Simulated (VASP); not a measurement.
KBr: single point with PBE

KBr:

```
K Br
1.0
     4.75293    0.00000    0.00000
    -2.37646    4.11615    0.00000
     0.00000    0.00000   11.43763
K Br
3 3
Cartesian
  1.5505 2.6855 5.7188
  1.6520 0.0000 1.9063
  -0.8260 1.4307 9.5314
  1.6116 2.7913 0.0000
  1.5298 0.0000 7.6251
  -0.7649 1.3248 3.8125
```

The cell was generated, and may not be a known phase.

```yaml
Program: VASP 6.6.1
Task: single point
Functional: PBE
Potentials_or_basis: VASP PAW PBE potentials, release 64 (K_sv, Br)
Cutoff: 500 eV
k_mesh: 3 × 3 × 1
Occupations: gaussian, width 0.15 eV
Spin: no spin polarisation
Dipole_correction: no
Further_INCAR_settings: ALGO = Normal; EDIFF = 1e-06; NBANDS = 33
```

```
Pressure               : 0.2 GPa
Largest force          : 0.053 eV/Å
Band gap on the k mesh : 4.31 eV
```

Forces in eV/Å, atoms in the order of the input:
```
K    0.026  0.045  0.000
K   -0.053  0.000  0.000
K    0.026 -0.045  0.000
Br  -0.014 -0.024  0.000
Br   0.027  0.000  0.000
Br  -0.014  0.024  0.000
```

Stress tensor (GPa, compression positive):
```
0.15 0.00 0.00
0.00 0.15 0.00
0.00 0.00 0.31
```

Levels at points of the mesh, in eV from the valence-band top:
```
           k point  band 21  band 22  band 23  band 24  band 25  band 26  band 27  band 28
(0.00, 0.00, 0.00)    -0.27    -0.04    -0.04     0.00     4.31     6.06     6.06     7.52
```

Run time: 48 s on 1 thread of Intel(R) Xeon(R) 6975P-C (Granite Rapids) (shared host), peak memory 0.3 GiB.

Caveat: the k points lie up to 0.55 Å⁻¹ apart.
